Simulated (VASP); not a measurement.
A run of VASP 6.6.1:

File INCAR:

```
SYSTEM = LiNbO3
PREC     = Accurate       ! precision mode
ENCUT    = 520            ! plane-wave cutoff, eV
EDIFF    = 1E-7           ! SCF threshold, eV
ISMEAR   = 0              ! smearing method
SIGMA    = 0.02           ! smearing width, eV
LREAL    = .FALSE.        ! projectors in reciprocal space
LASPH    = .TRUE.         ! aspherical terms in the spheres
NELM     = 60             ! most SCF steps
ALGO     = Normal         ! electronic algorithm
ISIF     = 2              ! what is computed and relaxed
LWAVE    = .FALSE.        ! write WAVECAR
LCHARG   = .TRUE.         ! write CHGCAR
GGA      = PE             ! functional
LELF     = .TRUE.         ! ELF
LVHAR    = .TRUE.       
NBANDS   = 45             ! bands
```

Contents of KPOINTS:

```
Automatic mesh
0
G
  6 6 6
  0 0 0
```

Contents of POSCAR:

```
LiNbO3
1.0
    2.5667712370      1.4819260647      4.6306727824
   -2.5667712370      1.4819260647      4.6306727824
    0.0000000000     -2.9638521293      4.6306727824
Li Nb O
2 2 6
Direct
    0.2819144595      0.2819144595      0.2819144595
    0.7819144595      0.7819144595      0.7819144595
    0.0000724513      0.0000724513      0.0000724513
    0.5000724513      0.5000724513      0.5000724513
    0.1059578052      0.3644044444      0.7194658396
    0.7194658396      0.1059578052      0.3644044444
    0.3644044444      0.7194658396      0.1059578052
    0.2194658396      0.8644044444      0.6059578052
    0.8644044444      0.6059578052      0.2194658396
    0.6059578052      0.2194658396      0.8644044444
```

Potentials or basis: VASP PAW PBE potentials, release 64 (Li_sv, Nb_sv, O).

The run is started by

```bash
$ cat potpaw_PBE.64/Li_sv/POTCAR potpaw_PBE.64/Nb_sv/POTCAR potpaw_PBE.64/O/POTCAR > POTCAR
$ mpirun -np 1 vasp_std > vasp.out
```

Hardware: 1 thread of Intel(R) Xeon(R) Platinum 8375C CPU @ 2.90GHz (Ice Lake) (shared host).

How long does it take, and how much memory?

Wall time 3.5 min on 1 thread of Intel(R) Xeon(R) Platinum 8375C CPU @ 2.90GHz (Ice Lake), on a shared host, peak memory 0.31 GiB. Counts: scf iterations 16, k points 32.
